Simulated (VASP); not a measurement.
Set up this calculation in VASP 6.6.1, as the native input.

```
Task                   : single point
Functional             : PBEsol
Potentials or basis    : VASP PAW PBE potentials, release 64 (W_sv)
Cutoff                 : 500 eV
k mesh                 : 20 × 20 × 20
Occupations            : gaussian, width 0.15 eV
Spin                   : no spin polarisation
Dipole correction      : no
Further INCAR settings : ALGO = Normal; EDIFF = 1e-06; NBANDS = 13
```

The structure of W lies in POSCAR:

```
W
1.0
   -1.4695160000      1.4695160000      1.5973000000
    1.4695160000     -1.4695160000      1.5973000000
    1.4695160000      1.4695160000     -1.5973000000
W
1
Direct
    0.0000000000      0.0000000000      0.0000000000
```

This cell differs from its parent crystal: strain -0.080 along x and y, +0.000 along z.

These files were run (other wordings do the same):

INCAR

```
PREC     = Accurate       # precision mode
ENCUT    = 500            # plane-wave cutoff, eV
EDIFF    = 1E-6           # SCF threshold, eV
ISMEAR   = 0              # smearing method
SIGMA    = 0.15           # smearing width, eV
LREAL    = False          # projectors in reciprocal space
LASPH    = True           # aspherical terms in the spheres
NELM     = 120            # most SCF steps
ALGO     = Normal         # electronic algorithm
ISIF     = 2              # what is computed and relaxed
LWAVE    = False          # write WAVECAR
LCHARG   = False          # write CHGCAR
GGA      = PS             # functional
NBANDS   = 13             # bands
GGA_COMPAT= False
```

KPOINTS

```
regular mesh
0
Gamma
  20 20 20
```

Potentials or basis: VASP PAW PBE potentials, release 64 (W_sv).

Launch:

```bash
$ cat potpaw_PBE.64/W_sv/POTCAR > POTCAR
$ mpirun -np 1 vasp_std > vasp.out
```

Results of the run:

```yaml
Pressure: 57.0 GPa
Band_gap_on_the_k_mesh: zero (bands 7 and 8 overlap by 7.20 eV)
```

Caveat: the cell differs from its parent crystal (strain -0.080 along x and y, +0.000 along z); the stress differs along the axes, from 35 to 68 GPa; the PAW data sets were made with another functional, which shifts forces and pressure a little; spin-orbit coupling is left out, which moves the levels of the heavy elements.

Wall time 61 s on 1 thread of Intel Xeon 8481C (shared host), peak memory 0.21 GiB.
